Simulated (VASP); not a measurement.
CuF, 2 atoms in the cell. The structure is cubic, space group Pm-3m (No. 221). Conventional cell: a = 2.738 Å, b = 2.738 Å, c = 2.738 Å, α = 90.00°, β = 90.00°, γ = 90.00°. Within 3.1 Å of Cu (site symmetry m-3m) lie 8 F at 2.37 Å and 6 Cu at 2.74 Å. F (site symmetry m-3m) has 8 Cu at 2.37 Å and 6 F at 2.74 Å within 3.1 Å. 

| Property | Result |
| --- | --- |
| Program | VASP 6.6.1 |
| Task | single point |
| Functional | PBE-based screened hybrid with 40 % exact exchange |
| Potentials or basis | VASP PAW PBE potentials, release 64 (Cu, F) |
| Cutoff | 520 eV |
| k mesh | 4 × 4 × 4 |
| Occupations | fermi-dirac, width 0.02 eV |
| Spin | no spin polarisation |
| Dipole correction | no |
| Grid for exact exchange (PRECFOCK) | Normal |
| Share of exact exchange | 0.4 |
| Further INCAR settings | ALGO = Normal; EDIFF = 1e-06; NBANDS = 16 |
| Screening parameter | 0.5 1/Å |

Potentials or basis: VASP PAW PBE potentials, release 64 (Cu, F).

Command:

```bash
$ cat potpaw_PBE.64/Cu/POTCAR potpaw_PBE.64/F/POTCAR > POTCAR
$ cp INCAR.step1 INCAR
$ mpirun -np 1 vasp_std > vasp.out
$ cp INCAR.step2 INCAR
$ mpirun -np 1 vasp_std > vasp.out
```

Hardware: 1 thread of Intel(R) Xeon(R) Processor (Emerald Rapids), on a shared host.

Task: Estimate the wall time of this run.

Result: Run time: 2.7 min on 1 thread of Intel(R) Xeon(R) Processor (Emerald Rapids) (shared host), peak memory 0.23 GiB. Counts: k points 10.
